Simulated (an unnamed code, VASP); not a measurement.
# Pt2Br3 in VASP and in the unnamed code

INCAR

```
ALGO = Normal
EDIFF = 1E-7
EDIFFG = -0.04
ENCUT = 500
GGA = PE
GGA_COMPAT = False
IBRION = 2
ISIF = 3
ISMEAR = 0
LASPH = True
LCHARG = False
LREAL = False
LWAVE = False
NELM = 120
NELMIN = 4
NSW = 90
PREC = Accurate
SIGMA = 0.1
```

KPOINTS

```
k-points
0
Gamma
  6 6 4
```

Contents of POSCAR:

```
Pt2Br3
1.0
    4.4247621300      0.0000000000      0.0000000000
   -2.2123810650      3.8319564103      0.0000000000
    0.0000000000      0.0000000000      6.8842111312
Pt Br
2 3
Direct
    0.3333333333      0.6666666667      0.2450000000
    0.6666666667      0.3333333333      0.7550000000
    0.0000000000      0.0000000000      0.0000000000
    0.3333333333      0.6666666667      0.6450000000
    0.6666666667      0.3333333333      0.3550000000
```

Input for the unnamed code:

```yaml
crystal:
  lattice:
    - [4.42476213, 0.0, 0.0]
    - [-2.212381065, 3.8319564103, 0.0]
    - [0.0, 0.0, 6.8842111312]
  atoms:
    - { symbol: Pt, position: [0.3333333333, 0.6666666667, 0.245] }
    - { symbol: Pt, position: [0.6666666667, 0.3333333333, 0.755] }
    - { symbol: Br, position: [0.0, 0.0, 0.0] }
    - { symbol: Br, position: [0.3333333333, 0.6666666667, 0.645] }
    - { symbol: Br, position: [0.6666666667, 0.3333333333, 0.355] }
basis:
  ecutwfc: 420
kpoints:
  mp_grid: { grid: [6, 6, 4] }
hamiltonian:
  xc: pbe
scf:
  occupations: { method: gaussian, width: 0.1 }
  lower_state_search: "off"
output:
  forces: true
  stress: true
  eigenvalues: true
relax:
  adjacent_minimum: "off"
  f_tol: 0.04
  max_steps: 70
  cell: { stress_tol: 0.4 }
```

Alike in both runs: task relaxation of cell and atoms; functional PBE; k mesh 6 × 6 × 4; occupations gaussian, width 0.1 eV; no spin polarisation.

|  | VASP | unnamed code |
| --- | --- | --- |
| version | VASP 6.6.1 | unnamed code |
| potentials or method | VASP PAW PBE potentials, release 64 (Pt, Br) | scalar-relativistic, plane waves, PAW |
| plane-wave cutoff (eV) | 500 | 420 |
| valence electrons in the cell | 41 | 57 |

```tsv
	VASP	unnamed code	unnamed code less VASP
gap on the k mesh at the Fermi level, each at its own relaxed structure (eV)	none	none	-
relaxed volume (Å³/atom)	24.31	24.93	+0.614
relaxed length of the cell vector where the two differ most in proportion (Å)	8.836	9.031	+0.1949
```

A gap of «none» marks a metal or a gap that the smearing closes. VASP's potentials hold 41 valence electrons a cell and the unnamed code's 57, so a difference there can come from the potentials and not from the codes.

Spin-orbit coupling is off throughout.

Run times:

|  | VASP | unnamed code |
| --- | --- | --- |
| wall time | not given | 46 s |
| run on | 1 core | 1 thread |
| processor | Intel Xeon 6975P-C (Granite Rapids) | Intel Xeon 6975P-C (Granite Rapids) |
| launch command | `mpirun -np 1 vasp_std > vasp.out` | `dft run input.yaml --threads 1 --pin off --max-ram 2560MiB --backend cpu --events-out ev --progress --plain --runs-dir out` |

Each time is that of a single run on a shared host, so it is rough. The unnamed code's time covers its whole relaxation, of 13 steps. The unnamed code was a development build. These times show the scale of the cost.
